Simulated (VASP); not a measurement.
Runs of VASP 6.6.1 on Ir. The structure is that of space group Pm-3m (No. 221), or close to it. The cells are those of the table. 

```tsv
task	cell	cutoff (eV)	smearing	gap on the mesh (eV)	pressure (GPa)
single point	a = 2.620 Å, 1 atom	520	fermi-dirac 0.05 eV	none	-12.2
electric field gradients	a = 2.587 Å, 1 atom	400	fermi-dirac 0.05 eV	none	(b)
single point	a = 2.587 Å, 1 atom	520	fermi-dirac 0.05 eV	none	-4.5
relaxation of cell and atoms	relaxed from a = 2.552 Å, 1 atom	500	fermi-dirac 0.05 eV	none	0.0
electric field gradients	a = 2.570 Å, 1 atom	400	fermi-dirac 0.15 eV	none	1.0
electric field gradients	a = 2.620 Å, 1 atom	400	fermi-dirac 0.05 eV	none	-12.2
single point	a = 2.570 Å, 1 atom	500	fermi-dirac 0.05 eV	none	0.2
electric field gradients	a = 2.518 Å, 1 atom	400	fermi-dirac 0.05 eV	none	18.0
electric field gradients	a = 2.553 Å, 1 atom	400	fermi-dirac 0.05 eV	none	(a)
single point	a = 2.570 Å, 1 atom	520	fermi-dirac 0.05 eV	none	0.2
single point	a = 2.518 Å, 1 atom	520	fermi-dirac 0.05 eV	none	17.9
single point	a = 2.553 Å, 1 atom	520	fermi-dirac 0.05 eV	none	5.4
```

Alike in all rows: level PBE; potentials or basis VASP PAW PBE potentials, release 64 (Ir); no spin polarisation; k mesh 14 × 14 × 14.

Problem. Fill in the values left out.

Solution. (a) 5.5; (b) -4.4.

Caveats: spin-orbit coupling is left out, which moves the levels of the heavy elements.

A k mesh can miss the band edges, and the runs leave out spin-orbit coupling on Ir.

A gap of «none» marks levels without a gap at the run's occupations.

Run times: 12 timed runs behind this took 3.3 to 14 s of wall time each (median 6.7 s), on one MPI rank of Intel Xeon 6975P-C (Granite Rapids). Of these: PBE single point (6 runs), 6 to 8.4 s each; PBE cell relaxation, 14 s. Launch command: `mpirun -np 1 vasp_std > vasp.out`. This isn't a like-for-like benchmark. The hosts were shared with other jobs, which can slow a run.
